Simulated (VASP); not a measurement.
SiC: elastic constants with LDA

The system is SiC.

```xyz
4
Lattice="3.0760 0.0000 0.0000 -1.5380 2.6639 0.0000 0.0000 0.0000 5.0480" Properties=species:S:1:pos:R:3 pbc="T T T"
Si    1.5380    0.8880    2.5240
Si    0.0000    1.7759    0.0000
C     1.5380    0.8880    4.4675
C     0.0000    1.7759    1.9435
```

```json
{"Program": "VASP 6.6.1", "Task": "elastic constants", "Functional": "LDA", "Potentials or basis": "VASP PAW LDA potentials, release 64 (Si, C)", "Cutoff": "600 eV", "k mesh": "7 × 7 × 4", "Occupations": "gaussian, width 0.01 eV", "Spin": "no spin polarisation", "Dipole correction": "no", "Ions in elastic constants": "relaxed", "Further INCAR settings": "ALGO = Normal; EDIFF = 1e-08; IBRION = 6; POTIM = 0.015; NSW = 1; ISIF = 3"}
```

```
Voigt bulk modulus                                      : 213 GPa
Highest phonon frequency at Γ, LO-TO splitting left out : 819 cm⁻¹
```

Phonon frequencies in cm⁻¹ (negative: imaginary):
| q point | frequencies |
| --- | --- |
| (0.000, 0.000, 0.000) | 0 0 0 262 262 551 678 783 786 786 819 819 |

Elastic tensor in Voigt notation (GPa, in the Cartesian axes of the cell as first typed):
```
512 110  49   0   0   0
110 512  49   0   0   0
 49  49 483   0   0   0
  0   0   0 156   0   0
  0   0   0   0 156   0
  0   0   0   0   0 201
```

Clamped-ion elastic tensor (GPa):
```
565  83  33   0   0   0
 83 565  33   0   0   0
 33  33 503   0   0   0
  0   0   0 167   0   0
  0   0   0   0 167   0
  0   0   0   0   0 241
```

Wall time 13 min on 1 thread of Intel Xeon 8259CL, with other jobs on the host, peak memory 0.25 GiB.

On the elastic constants: the pressures along x, y and z are −2.3, −2.3 and −6.6 GPa, from OUTCAR's first "in kB" line. By the convention of its IBRION = 6 tables, VASP leaves the pressure out of the nine constants of the upper-left block (C11, C12, …, C33). The slopes of stress against strain, which give the moduli and decide stability, include it. So each of those nine had the mean of the pressures along its two axes added, and the others, such as C44, are unchanged. For a stress that isn't hydrostatic this is approximate, and the constants may still be off by about 4.3 GPa. That makes C11 512 GPa in place of 514, and the Voigt bulk modulus 213 GPa in place of 217.

Caveat: the cell is under stress, which shifts elastic constants.
